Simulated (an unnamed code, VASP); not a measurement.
# KZrF4: VASP beside the unnamed code

```
K Zr F
1.0
     3.95960   -3.99755    0.00000
     3.95960    3.99755    0.00000
     0.00000    0.00000    3.67488
K Zr F
1 1 4
Cartesian
  3.9596 0.0000 1.8374
  0.0000 0.0000 0.0000
  5.9015 0.0000 0.0000
  2.0177 0.0000 0.0000
  3.9596 2.7798 1.8374
  3.9596 -2.7798 1.8374
```

Alike in both runs: task relaxation of cell and atoms; functional PBE; k mesh 4 × 4 × 6; occupations gaussian, width 0.1 eV; no spin polarisation.

|  | VASP | unnamed code |
| --- | --- | --- |
| version | VASP 6.6.1 | unnamed code |
| potentials or method | VASP PAW PBE potentials, release 64 (K_sv, Zr_sv, F) | scalar-relativistic, plane waves, PAW |
| plane-wave cutoff (eV) | 600 | 420 |
| valence electrons in the cell | 49 | 49 |

The unnamed code gave:

```
gap on the k mesh at the Fermi level, each at its own relaxed structure (eV)  : none
relaxed volume (Å³/atom)                                                      : 19.39
relaxed length of the cell vector where the two differ most in proportion (Å) : 5.627
```

**Question.** Estimate VASP's values.

**Answer.** gap on the k mesh at the Fermi level, each at its own relaxed structure (eV): none; relaxed volume (Å³/atom): 19.03; relaxed length of the cell vector where the two differ most in proportion (Å): 5.576.

A gap of «none» marks a metal or a gap that the smearing closes.

Run times:

- unnamed code: 33 s of wall time on 1 thread of an Intel Xeon at 2.5 GHz (Skylake/Cascade Lake), started by `dft run input.yaml --threads 1 --pin off --max-ram 2560MiB --backend cpu --events-out ev --progress --plain --runs-dir out`.

Each time is that of a single run on a shared host, so it is rough. The unnamed code's time covers its whole relaxation, of 2 steps. The unnamed code was a development build.
